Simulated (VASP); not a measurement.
# Si8O17 (a cell with a defect) in VASP: single point with PBE

Aim: the single point of Si8O17 (a cell with a defect) with PBE.

Program: VASP 6.6.1. These are calculated values, not measurements. Logs are shortened: lines on timing, memory, paths and dates and some standing lists are left out, and cuts for length are marked.

## (1) The cell of the first run

The cell holds a defect, 25 atoms: a = 7.108 Å, b = 7.108 Å, c = 7.372 Å, α = 90.00°, β = 90.00°, γ = 90.00°.

## (2) Single point, PBE

INCAR

```
PREC = Accurate ; ENCUT = 1000
EDIFF = 1E-6 ; ISMEAR = 0
SIGMA = 0.02 ; LREAL = Auto
LASPH = True ; NELM = 120
ALGO = Normal ; ISIF = 2
LWAVE = False ; LCHARG = False
GGA = PE ; NBANDS = 85
GGA_COMPAT = False
```

KPOINTS

```
Automatic mesh
0
Gamma
  2 2 2
  0.5 0.5 0.5
```

POSCAR

```
Si8O17
1.0
    5.0262964608     -5.0262964608      0.0000000000
   -5.0262964608     -5.0262964608      0.0000000000
    0.0000000000      0.0000000000     -7.3717295607
Si O
8 17
Direct
    0.4957405931      0.4817341138     -0.0027392382
   -0.0097698328      0.5014851729      0.4997292488
    0.0019872032      0.9887923218      1.0125960745
    0.5206448808      0.9634936024      0.5009166425
    0.7467293838      0.2319248672      0.2596830852
    0.2193711698      0.2631983321      0.7573134887
    0.2561493665      0.7357472977      0.2474183697
    0.7576562733      0.7350612218      0.7600339544
    0.9183504673      0.3273157091      0.3743635266
    0.4137131088      0.3202803205      0.8603305101
    0.4409223537      0.8045939582      0.3615559669
    0.9282646717      0.8158148417      0.8850030077
    0.8307360658      0.0542557355      0.1457525019
    0.2319361701      0.1171745741      0.5797257453
    0.3220426658      0.5601798726      0.1201749113
    0.8127985445      0.5653011585      0.6230988827
    0.6582718626      0.3888947024      0.1238815392
    0.1481325313      0.4482420362      0.6504968306
    0.1818829715      0.9124627161      0.1271449673
    0.7001660922      0.9033100302      0.6218729213
    0.5793984540      0.1539980680      0.3925458912
    0.0680990280      0.1742278872      0.8987442522
    0.0810980588      0.6666308176      0.3744085674
    0.5862864366      0.6586969070      0.8865279417
    0.3625965532      0.9799305452      0.6683086535
```

Potentials or basis: VASP PAW PBE potentials, release 64 (Si, O_h).

Command:

```sh
$ cat potpaw_PBE.64/Si/POTCAR potpaw_PBE.64/O_h/POTCAR > POTCAR
$ mpirun -np 1 vasp_std > vasp.out
```

OUTCAR:

```text
PREC = Accurate
   ENCUT = 1000
   EDIFF = 1E-6
   ISMEAR = 0
   LREAL = Auto
   LASPH = True
   NELM = 120
   ISIF = 2
   GGA = PE

 ion  position               nearest neighbor table
   1  0.496  0.482  0.997-  17 1.63  15 1.63  24 1.63  10 1.64   6 3.07   7 3.09   8 3.13
   2  0.990  0.501  0.500-  16 1.62  18 1.62   9 1.63  23 1.63   6 3.02   8 3.03   5 3.13   7 3.13

   3  0.002  0.989  0.013-  19 1.63  13 1.63  22 1.63  12 1.63   7 3.08   5 3.10   6 3.12   8 3.12

   4  0.521  0.963  0.501-  20 1.61  21 1.63  11 1.63  25 1.67   8 3.02   5 3.06   7 3.11
   5  0.747  0.232  0.260-  17 1.63  13 1.63   9 1.63  21 1.64   4 3.06   3 3.10   2 3.13
   6  0.219  0.263  0.757-  18 1.61  22 1.63  10 1.63  14 1.67   2 3.02   1 3.07   3 3.12
   7  0.256  0.736  0.247-  19 1.63  15 1.63  23 1.63  11 1.63   3 3.08   1 3.09   4 3.11   2 3.13
[... 6 lines left out ...]
  12  0.928  0.816  0.885-   8 1.63   3 1.63
  13  0.831  0.054  0.146-   5 1.63   3 1.63
  14  0.232  0.117  0.580-  25 1.50   6 1.67
[... 9 lines left out ...]
  24  0.586  0.659  0.887-   8 1.63   1 1.63
  25  0.363  0.980  0.668-  14 1.50   4 1.67

  LATTYP: Found a simple tetragonal cell.
 ALAT       =     7.1082566234
 C/A-ratio  =     1.0370657605

  Lattice vectors:

 A1 = (   5.0262964608,  -5.0262964608,   0.0000000000)
 A2 = (  -5.0262964608,  -5.0262964608,   0.0000000000)
 A3 = (   0.0000000000,   0.0000000000,  -7.3717295607)

Analysis of symmetry for initial positions (statically):
=====================================================================
 Subroutine PRICEL returns:
 Original cell was already a primitive cell.

 Routine SETGRP: Setting up the symmetry group for a
 simple tetragonal supercell.

 Subroutine GETGRP returns: Found  1 space group operations
 (whereof  1 operations were pure point group operations)
 out of a pool of 16 trial point group operations.

The static configuration has the point symmetry C_1 .

Analysis of symmetry for dynamics (positions and initial velocities):
=====================================================================
 Subroutine PRICEL returns:
 Original cell was already a primitive cell.

 Routine SETGRP: Setting up the symmetry group for a
 simple tetragonal supercell.

 Subroutine GETGRP returns: Found  1 space group operations
 (whereof  1 operations were pure point group operations)
 out of a pool of 16 trial point group operations.

The dynamic configuration has the point symmetry C_1 .

 Subroutine INISYM returns: Found  1 space group operations
 (whereof  1 operations are pure point group operations),
 and found     1 'primitive' translations

----------------------------------------------------------------------------------------

[... 128 lines left out ...]
   NELECT =     134.0000    total number of electrons
   NUPDOWN=      -1.0000    fix difference up-down
   EMIN   =  10.00;   EMAX   =-10.00  energy-range for DOS
   EFERMI =   0.00;   METHOD = LEGACY
   ISMEAR =     0;   SIGMA  =   0.02  broadening in eV -4-tet -1-fermi 0-gaus
   EFERMI_NEDOS =   21; number of points for ismear=-14 and -15
   IALGO  =     38    algorithm
   IMIX   =      4    mixing-type and parameters
     AMIX     =   0.40;   BMIX     =  1.00
     AMIX_MAG =   1.60;   BMIX_MAG =  1.00
  volume/ion in A,a.u.               =      14.90       100.54
  Fermi-wavevector in a.u.,A,eV,Ry     =   1.164335  2.200274 18.445087  1.355676
  Thomas-Fermi vector in A             =   2.300874
   LORBIT       =      0    0 simple, 1 ext, 2 COOP (PROOUT), +10 PAW based schemes
   GGA     = PE    functional components
   LHFCALC =     F    Hartree Fock is set to
   AEXX    =    0.0000 exact exchange contribution
   IVDW    =     0    specifies the selected vdW correction
   LEPSILON=     F    determine dielectric tensor
   LRPA    =     F    only Hartree local field effects (RPA)
 non-spin polarized calculation
 Gauss-broadening in eV      SIGMA  =   0.02
  energy-cutoff  :     1000.00
  volume of cell :      372.47
 maximum number of plane-waves:     26731
 NGX is ok and might be reduce to    80

 number of electron     133.9999999 magnetization

 Free energy of the ion-electron system (eV)
  ---------------------------------------------------
  ext. energy  EPLUGINS =         0.00000000
  ---------------------------------------------------
  free energy    TOTEN  =      -193.04914715 eV

  energy without entropy =     -193.04914715  energy(sigma->0) =     -193.04914715

 E-fermi :   1.0070     XC(G=0):  -8.2172

 val. band max:        0.8417735405   @ k =  -0.2500  -0.2500   0.2500
 cond. band min:       5.1902790858   @ k =   0.2500  -0.2500   0.2500
 fundamental gap:      4.3485055453
 Fermi energy:         1.0070183598

 k-point     1 :       0.2500    0.2500    0.2500
  band No.  band energies     occupation
      1     -20.6204      2.00000
      2     -18.9971      2.00000
      3     -18.7304      2.00000
      4     -18.7043      2.00000
      5     -18.4535      2.00000
      6     -18.0643      2.00000
[... 317 lines left out ...]
     78       9.4654      0.00000
     79       9.5034      0.00000
 [bands above 79 left out]

------------------------ aborting loop because EDIFF is reached ----------------------------------------

  FORCE on cell =-STRESS in cart. coord.  units (eV):
  Direction    XX          YY          ZZ          XY          YZ          ZX
  --------------------------------------------------------------------------------------
  -------------------------------------------------------------------------------------
  Total       10.1227375     -4.4715098     -0.9994423      0.1808780     -0.2541125     -0.3085053
  in kB       43.5424603    -19.2339809     -4.2990524      0.7780379     -1.0930525     -1.3270204
  external PRESSURE =       6.6698090 kB  Pullay stress =       0.0000000 kB

 VOLUME and BASIS-vectors are now :
 -----------------------------------------------------------------------------
  energy-cutoff  :     1000.00
  volume of cell :      372.47
      direct lattice vectors                 reciprocal lattice vectors
     5.026296461 -5.026296461  0.000000000     0.099476822 -0.099476822  0.000000000
    -5.026296461 -5.026296461  0.000000000    -0.099476822 -0.099476822  0.000000000
     0.000000000  0.000000000 -7.371729561     0.000000000  0.000000000 -0.135653376

 POSITION                                       TOTAL-FORCE (eV/Angst)
 -----------------------------------------------------------------------------------
      0.07040     -4.91308     -7.35154         0.007599      0.006573     -0.003572
      2.45658     -7.49780     -3.68387        -0.005335     -0.005807     -0.004073
     -4.95998     -4.97995     -0.09285         0.008201      0.008442     -0.019352
     -2.22589     -7.45972     -3.69262         0.017034     -0.018407      0.042131
      2.58756     -4.91901     -1.91431        -0.024297      0.002075      0.008696
     -0.22029     -2.42554     -5.58271        -0.008149     -0.020400      0.018103
[... 17 lines left out ...]
     -0.36396     -6.25766     -6.53524        -0.004447     -0.008960      0.004856
     -3.10290     -6.74794     -4.92659         0.022250      0.015029     -0.004840
 -----------------------------------------------------------------------------------
    total drift:                               -0.015146      0.044554      0.004236

  FREE ENERGIE OF THE ION-ELECTRON SYSTEM (eV)
  ---------------------------------------------------
  free  energy   TOTEN  =      -193.0491471466 eV

  energy  without entropy=     -193.0491471466  energy(sigma->0) =     -193.04914715
```

OSZICAR:

```text
N       E                     dE             d eps       ncg     rms          rms(c)
DAV:   1     0.150520971305E+04    0.15052E+04   -0.94895E+04   680   0.239E+03
DAV:   2     0.615425743458E+02   -0.14437E+04   -0.13935E+04   924   0.402E+02
DAV:   3    -0.204961532295E+03   -0.26650E+03   -0.26407E+03   768   0.176E+02
DAV:   4    -0.217380647657E+03   -0.12419E+02   -0.12353E+02   944   0.383E+01
DAV:   5    -0.217664678029E+03   -0.28403E+00   -0.28354E+00   840   0.578E+00    0.411E+01
DAV:   6    -0.193007774609E+03    0.24657E+02   -0.10039E+02   784   0.333E+01    0.186E+01
DAV:   7    -0.193055267597E+03   -0.47493E-01   -0.44217E+00   960   0.682E+00    0.744E+00
DAV:   8    -0.193020100770E+03    0.35167E-01   -0.30518E-01   936   0.297E+00    0.266E+00
DAV:   9    -0.193042146970E+03   -0.22046E-01   -0.75240E-02   792   0.142E+00    0.473E-01
DAV:  10    -0.193048162342E+03   -0.60154E-02   -0.19520E-02   936   0.545E-01    0.304E-01
DAV:  11    -0.193048852726E+03   -0.69038E-03   -0.41105E-03   880   0.322E-01    0.109E-01
DAV:  12    -0.193049115467E+03   -0.26274E-03   -0.93215E-04   784   0.132E-01    0.393E-02
DAV:  13    -0.193049138708E+03   -0.23240E-04   -0.12335E-04   952   0.612E-02    0.180E-02
DAV:  14    -0.193049144714E+03   -0.60063E-05   -0.29337E-05   832   0.239E-02    0.100E-02
DAV:  15    -0.193049146283E+03   -0.15691E-05   -0.32594E-06   600   0.986E-03    0.564E-03
DAV:  16    -0.193049147147E+03   -0.86351E-06   -0.30319E-06   648   0.845E-03
   1 F= -.19304915E+03 E0= -.19304915E+03  d E =-.114728E-31
```

Run time: 5.3 min. Hardware: 1 thread of Intel Xeon 6975P-C (Granite Rapids), shared host; peak memory 1 GiB.

Results:

```
Free energy            : -193.0491 eV
Pressure               : 0.7 GPa
Largest force          : 0.049 eV/Å
Band gap on the k mesh : 4.35 eV
```

Forces in eV/Å, atoms in the order of the input:
```
Si   0.008  0.007 -0.004
Si  -0.005 -0.006 -0.004
Si   0.008  0.008 -0.019
Si   0.017 -0.018  0.042
Si  -0.024  0.002  0.009
Si  -0.008 -0.020  0.018
Si  -0.010  0.024 -0.008
Si   0.010  0.021 -0.008
O    0.008 -0.007  0.000
O    0.002  0.015  0.006
O    0.003 -0.008  0.003
O   -0.005 -0.007  0.000
O    0.011  0.002  0.008
O   -0.023  0.002 -0.021
O   -0.004  0.003  0.000
O   -0.003  0.004  0.002
O    0.003 -0.012 -0.001
O   -0.008 -0.004  0.001
O   -0.005 -0.006  0.003
O    0.009 -0.018 -0.011
O    0.007  0.009 -0.010
O   -0.005  0.003 -0.010
O   -0.003 -0.002  0.002
O   -0.004 -0.009  0.005
O    0.022  0.015 -0.005
```
